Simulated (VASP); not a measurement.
# HfC (Fm-3m) in VASP: further runs

The runs below take HfC through single point, with PBEsol+D3(BJ).

Program: VASP 6.6.1. These are calculated values, not measurements. Logs are shortened: lines on timing, memory, paths and dates and some standing lists are left out, and cuts for length are marked.

**1. The cell of the first run**

Symmetry: Fm-3m, No. 225, cubic system. The conventional cell has a = 4.576 Å, b = 4.576 Å, c = 4.576 Å, α = 90.00°, β = 90.00°, γ = 90.00°. Hf (site symmetry m-3m) has 6 C at 2.29 Å within 3.0 Å. Within 3.0 Å of C (site symmetry m-3m) lie 6 Hf at 2.29 Å.

**2. Single point, PBEsol+D3(BJ) (11.98 Å³/atom)**

Contents of INCAR:

```
SYSTEM = HfC
PREC = Accurate
ENCUT = 600
EDIFF = 1E-6
ISMEAR = 0
SIGMA = 0.05
LREAL = .False.
LASPH = .True.
NELM = 120
ALGO = Normal
ISIF = 2
LWAVE = .False.
LCHARG = .False.
GGA = PS
IVDW = 12
NBANDS = 14
GGA_COMPAT = .False.
```

Contents of KPOINTS:

```
Automatic mesh
0
Gamma
  8 8 8
  0 0 0
```

Contents of POSCAR:

```
HfC
1.0
    0.0000000000      2.2879510017      2.2879510017
    2.2879510017      0.0000000000      2.2879510017
    2.2879510017      2.2879510017      0.0000000000
Hf C
1 1
Direct
    0.5000000000      0.5000000000      0.5000000000
    0.0000000000      0.0000000000      0.0000000000
```

Potentials or basis: VASP PAW PBE potentials, release 64 (Hf_pv, C).

Started as:

```
$ cat potpaw_PBE.64/Hf_pv/POTCAR potpaw_PBE.64/C/POTCAR > POTCAR
$ mpirun -np 1 vasp_std > vasp.out
```

OUTCAR:

```text
SYSTEM = HfC
   PREC = Accurate
   ENCUT = 600
   EDIFF = 1E-6
   ISMEAR = 0
   LREAL = .False.
   LASPH = .True.
   NELM = 120
   ISIF = 2
   GGA = PS
   IVDW = 12
 IVDW          = 12

 ion  position               nearest neighbor table
   1  0.500  0.500  0.500-   2 2.29   2 2.29   2 2.29   2 2.29   2 2.29   2 2.29
   2  0.000  0.000  0.000-   1 2.29   1 2.29   1 2.29   1 2.29   1 2.29   1 2.29

  LATTYP: Found a face centered cubic cell.
 ALAT       =     4.5759020034

  Lattice vectors:

 A1 = (   0.0000000000,   2.2879510017,   2.2879510017)
 A2 = (   2.2879510017,   0.0000000000,   2.2879510017)
 A3 = (   2.2879510017,   2.2879510017,   0.0000000000)

Analysis of symmetry for initial positions (statically):
=====================================================================
 Subroutine PRICEL returns:
 Original cell was already a primitive cell.

 Routine SETGRP: Setting up the symmetry group for a
 face centered cubic supercell.

 Subroutine GETGRP returns: Found 48 space group operations
 (whereof 48 operations were pure point group operations)
 out of a pool of 48 trial point group operations.

The static configuration has the point symmetry O_h .

Analysis of symmetry for dynamics (positions and initial velocities):
=====================================================================
 Subroutine PRICEL returns:
 Original cell was already a primitive cell.

 Routine SETGRP: Setting up the symmetry group for a
 face centered cubic supercell.

 Subroutine GETGRP returns: Found 48 space group operations
 (whereof 48 operations were pure point group operations)
 out of a pool of 48 trial point group operations.

The dynamic configuration has the point symmetry O_h .

 Subroutine INISYM returns: Found 48 space group operations
 (whereof 48 operations are pure point group operations),
 and found     1 'primitive' translations

----------------------------------------------------------------------------------------

                                     Primitive cell

  volume of cell :      23.9536

  direct lattice vectors                    reciprocal lattice vectors
     0.000000000  2.287951002  2.287951002    -0.218536149  0.218536149  0.218536149
     2.287951002  0.000000000  2.287951002     0.218536149 -0.218536149  0.218536149
     2.287951002  2.287951002  0.000000000     0.218536149  0.218536149 -0.218536149

  length of vectors
     3.235651337  3.235651337  3.235651337     0.378515713  0.378515713  0.378515713

  position of ions in fractional coordinates (direct lattice)
     0.500000000  0.500000000  0.500000000
     0.000000000  0.000000000  0.000000000

  ion indices of the primitive-cell ions
   primitive index   ion index
                 1           1
[... 89 lines left out ...]
   EFERMI_NEDOS =   21; number of points for ismear=-14 and -15
   IALGO  =     38    algorithm
   IMIX   =      4    mixing-type and parameters
     AMIX     =   0.40;   BMIX     =  1.00
     AMIX_MAG =   1.60;   BMIX_MAG =  1.00
  volume/ion in A,a.u.               =      11.98        80.82
  Fermi-wavevector in a.u.,A,eV,Ry     =   1.368760  2.586582 25.490587  1.873505
  Thomas-Fermi vector in A             =   2.494696
   LORBIT       =      0    0 simple, 1 ext, 2 COOP (PROOUT), +10 PAW based schemes
   GGA     = PS    functional components
   LHFCALC =     F    Hartree Fock is set to
   AEXX    =    0.0000 exact exchange contribution
   IVDW    =    12    specifies the selected vdW correction
   LEPSILON=     F    determine dielectric tensor
   LRPA    =     F    only Hartree local field effects (RPA)
 non-spin polarized calculation
 Gauss-broadening in eV      SIGMA  =   0.05
  energy-cutoff  :      600.00
  volume of cell :       23.95
 maximum number of plane-waves:       821
 NGX is ok and might be reduce to    28

 number of electron      13.9999999 magnetization

 Free energy of the ion-electron system (eV)
  ---------------------------------------------------
  ext. energy  EPLUGINS =         0.00000000
  ---------------------------------------------------
  free energy    TOTEN  =       -22.18485673 eV

  energy without entropy =      -22.18396388  energy(sigma->0) =      -22.18441030

 E-fermi :   6.1354     XC(G=0): -12.6589

 val. band max:        5.9543440781   @ k =   0.3750   0.3750   0.0000
 cond. band min:       6.1467962623   @ k =   0.1250   0.1250   0.0000
 fundamental gap:      0.1924521842
 Fermi energy:         6.1353546733

 k-point     1 :       0.0000    0.0000    0.0000
  band No.  band energies     occupation
      1     -23.0857      2.00000
      2     -23.0857      2.00000
      3     -23.0857      2.00000
      4      -6.3507      2.00000
      5       7.2373      0.00000
      6       7.2373      0.00000
      7       7.2373      0.00000
      8       7.5361      0.00000
      9       7.5361      0.00000
     10       7.5361      0.00000
     11       9.6939      0.00000
     12       9.6939      0.00000
     13      13.5946      0.00000
     14      17.2665      0.00000
[... 377 lines left out ...]
      1     -23.7831      2.00000
      2     -23.3818      2.00000
      3     -23.2385      2.00000
      4      -2.9696      2.00000
      5       1.0184      2.00000
      6       3.3407      2.00000
      7       3.5823      2.00000
      8      10.2129      0.00000
      9      10.5504      0.00000
     10      12.5307      0.00000
     11      15.5814      0.00000
     12      16.2552      0.00000
     13      17.6858      0.00000
     14      20.0193      0.00000

 [... further k-points ...]

------------------------ aborting loop because EDIFF is reached ----------------------------------------

 Edisp (eV)   -0.76562

 E8    (eV) :    -0.5417

  FORCE on cell =-STRESS in cart. coord.  units (eV):
  Direction    XX          YY          ZZ          XY          YZ          ZX
  --------------------------------------------------------------------------------------
  -------------------------------------------------------------------------------------
  Total      -0.03183    -0.03183    -0.03183    -0.00000    -0.00000     0.00000
  in kB      -2.12879    -2.12879    -2.12879    -0.00000    -0.00000     0.00000
  external pressure =       -2.13 kB  Pullay stress =        0.00 kB

 VOLUME and BASIS-vectors are now :
 -----------------------------------------------------------------------------
  energy-cutoff  :      600.00
  volume of cell :       23.95
      direct lattice vectors                 reciprocal lattice vectors
     0.000000000  2.287951002  2.287951002    -0.218536149  0.218536149  0.218536149
     2.287951002  0.000000000  2.287951002     0.218536149 -0.218536149  0.218536149
     2.287951002  2.287951002  0.000000000     0.218536149  0.218536149 -0.218536149

 POSITION                                       TOTAL-FORCE (eV/Angst)
 -----------------------------------------------------------------------------------
      2.28795      2.28795      2.28795        -0.000000      0.000000     -0.000000
      0.00000      0.00000      0.00000         0.000000     -0.000000      0.000000
 -----------------------------------------------------------------------------------
    total drift:                                0.000000      0.000000      0.000000

  FREE ENERGIE OF THE ION-ELECTRON SYSTEM (eV)
  ---------------------------------------------------
  free  energy   TOTEN  =       -22.9504804773 eV

  energy  without entropy=      -22.9495876334  energy(sigma->0) =      -22.95003406
```

It took 11 s on 1 thread of Intel Xeon 8481C, shared host; peak memory 0.17 GiB.

Results:

```
Free energy                : -22.9505 eV
Pressure                   : -0.2 GPa
Band gap on the k mesh     : zero (bands 7 and 8 overlap by 1.48 eV)
Dispersion energy per atom : -0.383 eV
```

Levels at points of the mesh, in eV from the Fermi level:
```csv
k point,band 4,band 5,band 6,band 7,band 8,band 9,band 10,band 11
"(0.00, 0.00, 0.00)",-12.49,1.10,1.10,1.10,1.40,1.40,1.40,3.56
"(0.50, 0.00, 0.00)",-8.39,-6.35,-3.11,-3.11,5.62,5.62,6.12,6.81
"(0.50, 0.50, 0.00)",-10.54,-2.48,-1.95,0.02,0.02,5.63,7.16,7.16
```

Caveat: the PAW data sets were made with another functional, which shifts forces and pressure a little; spin-orbit coupling is left out, which moves the levels of the heavy elements.

**3. Single point, PBEsol+D3(BJ) (11.63 Å³/atom)**

This run uses another cell than the first one, of 11.63 Å³/atom.

Contents of INCAR:

```
ALGO = Normal
EDIFF = 1E-6
ENCUT = 600
GGA = PS
GGA_COMPAT = False
ISIF = 2
ISMEAR = 0
IVDW = 12
LASPH = True
LCHARG = False
LREAL = False
LWAVE = False
NBANDS = 14
NELM = 120
PREC = Accurate
SIGMA = 0.05
```

Contents of KPOINTS:

```
k-points
0
Gamma
  8 8 8
```

Contents of POSCAR:

```
HfC
1.0
    0.0000000000      2.2656540487      2.2656540487
    2.2656540487      0.0000000000      2.2656540487
    2.2656540487      2.2656540487      0.0000000000
Hf C
1 1
Direct
    0.5000000000      0.5000000000      0.5000000000
    0.0000000000      0.0000000000      0.0000000000
```

Potentials or basis: VASP PAW PBE potentials, release 64 (Hf_pv, C).

Started as:

```
$ cat potpaw_PBE.64/Hf_pv/POTCAR potpaw_PBE.64/C/POTCAR > POTCAR
$ mpirun -np 1 vasp_std > vasp.out
```

OUTCAR:

```text
EDIFF = 1E-6
   ENCUT = 600
   GGA = PS
   ISIF = 2
   ISMEAR = 0
   IVDW = 12
   LASPH = True
   LREAL = False
   NELM = 120
   PREC = Accurate
 IVDW          = 12

 ion  position               nearest neighbor table
   1  0.500  0.500  0.500-   2 2.27   2 2.27   2 2.27   2 2.27   2 2.27   2 2.27
   2  0.000  0.000  0.000-   1 2.27   1 2.27   1 2.27   1 2.27   1 2.27   1 2.27

  LATTYP: Found a face centered cubic cell.
 ALAT       =     4.5313080974

  Lattice vectors:

 A1 = (   0.0000000000,   2.2656540487,   2.2656540487)
 A2 = (   2.2656540487,   0.0000000000,   2.2656540487)
 A3 = (   2.2656540487,   2.2656540487,   0.0000000000)

Analysis of symmetry for initial positions (statically):
=====================================================================
 Subroutine PRICEL returns:
 Original cell was already a primitive cell.

 Routine SETGRP: Setting up the symmetry group for a
 face centered cubic supercell.

 Subroutine GETGRP returns: Found 48 space group operations
 (whereof 48 operations were pure point group operations)
 out of a pool of 48 trial point group operations.

The static configuration has the point symmetry O_h .

Analysis of symmetry for dynamics (positions and initial velocities):
=====================================================================
 Subroutine PRICEL returns:
 Original cell was already a primitive cell.

 Routine SETGRP: Setting up the symmetry group for a
 face centered cubic supercell.

 Subroutine GETGRP returns: Found 48 space group operations
 (whereof 48 operations were pure point group operations)
 out of a pool of 48 trial point group operations.

The dynamic configuration has the point symmetry O_h .

 Subroutine INISYM returns: Found 48 space group operations
 (whereof 48 operations are pure point group operations),
 and found     1 'primitive' translations

----------------------------------------------------------------------------------------

                                     Primitive cell
[... 121 lines left out ...]
   LRPA    =     F    only Hartree local field effects (RPA)
 non-spin polarized calculation
 Gauss-broadening in eV      SIGMA  =   0.05
  energy-cutoff  :      600.00
  volume of cell :       23.26
 maximum number of plane-waves:       785
 NGX is ok and might be reduce to    28

 number of electron      14.0000000 magnetization

 Free energy of the ion-electron system (eV)
  ---------------------------------------------------
  ext. energy  EPLUGINS =         0.00000000
  ---------------------------------------------------
  free energy    TOTEN  =       -22.14484716 eV

  energy without entropy =      -22.14411737  energy(sigma->0) =      -22.14448227

 E-fermi :   6.3691     XC(G=0): -12.8063

 val. band max:        6.2119273949   @ k =   0.3750   0.3750   0.0000
 cond. band min:       6.3707657612   @ k =   0.1250   0.1250   0.0000
 fundamental gap:      0.1588383663
 Fermi energy:         6.3690549768

 k-point     1 :       0.0000    0.0000    0.0000
  band No.  band energies     occupation
      1     -22.7079      2.00000
      2     -22.7079      2.00000
      3     -22.7079      2.00000
      4      -6.2642      2.00000
      5       7.4886      0.00000
      6       7.4886      0.00000
      7       7.4886      0.00000
      8       7.7740      0.00000
      9       7.7740      0.00000
     10       7.7740      0.00000
     11      10.0197      0.00000
     12      10.0197      0.00000
     13      14.1949      0.00000
     14      17.5874      0.00000
[... 377 lines left out ...]
      1     -23.4854      2.00000
      2     -23.0373      2.00000
      3     -22.8771      2.00000
      4      -2.7698      2.00000
      5       1.1568      2.00000
      6       3.5329      2.00000
      7       3.7416      2.00000
      8      10.5444      0.00000
      9      10.9016      0.00000
     10      12.9744      0.00000
     11      16.1387      0.00000
     12      16.8376      0.00000
     13      18.2501      0.00000
     14      20.5370      0.00000

 [... further k-points ...]

------------------------ aborting loop because EDIFF is reached ----------------------------------------

 Edisp (eV)   -0.78860

 E8    (eV) :    -0.5579

  FORCE on cell =-STRESS in cart. coord.  units (eV):
  Direction    XX          YY          ZZ          XY          YZ          ZX
  --------------------------------------------------------------------------------------
  -------------------------------------------------------------------------------------
  Total       1.16197     1.16197     1.16197     0.00000    -0.00000     0.00000
  in kB      80.03766    80.03766    80.03766     0.00000    -0.00000     0.00000
  external pressure =       80.04 kB  Pullay stress =        0.00 kB

 VOLUME and BASIS-vectors are now :
 -----------------------------------------------------------------------------
  energy-cutoff  :      600.00
  volume of cell :       23.26
      direct lattice vectors                 reciprocal lattice vectors
     0.000000000  2.265654049  2.265654049    -0.220686826  0.220686826  0.220686826
     2.265654049  0.000000000  2.265654049     0.220686826 -0.220686826  0.220686826
     2.265654049  2.265654049  0.000000000     0.220686826  0.220686826 -0.220686826

 POSITION                                       TOTAL-FORCE (eV/Angst)
 -----------------------------------------------------------------------------------
      2.26565      2.26565      2.26565         0.000000      0.000000      0.000000
      0.00000      0.00000      0.00000        -0.000000     -0.000000     -0.000000
 -----------------------------------------------------------------------------------
    total drift:                                0.000000      0.000000      0.000000

  FREE ENERGIE OF THE ION-ELECTRON SYSTEM (eV)
  ---------------------------------------------------
  free  energy   TOTEN  =       -22.9334518668 eV

  energy  without entropy=      -22.9327220744  energy(sigma->0) =      -22.93308697
```

stdout:

```text
POSCAR found type information on POSCAR HfC
 POSCAR found :  2 types and       2 ions
 scaLAPACK will be used
 -----------------------------------------------------------------------------
|                                                                             |
|                                                                             |
|     You enforced a specific xc type in the INCAR file but a different       |
|     I HOPE YOU KNOW WHAT YOU ARE DOING!                                     |
|                                                                             |
 -----------------------------------------------------------------------------

 LDA part: xc-table for (Slater+PW92), standard interpolation
 POSCAR, INCAR and KPOINTS ok, starting setup
 FFT: planning ... GRIDC
 FFT: planning ... GRID_SOFT
 FFT: planning ... GRID
 WAVECAR not read
 entering main loop
```

It took 13 s on 1 thread of Intel Xeon (Emerald Rapids), shared host; peak memory 0.18 GiB.

What came out:

```yaml
Free_energy: -22.9335 eV
Pressure: 8.0 GPa
Band_gap_on_the_k_mesh: zero (bands 7 and 8 overlap by 1.50 eV)
Dispersion_energy_per_atom: -0.394 eV
```

Caveat: the cell stands under pressure; the PAW data sets were made with another functional, which shifts forces and pressure a little; spin-orbit coupling is left out, which moves the levels of the heavy elements.

The gap in the log of VASP goes by the Fermi energy; the results here count the filled bands.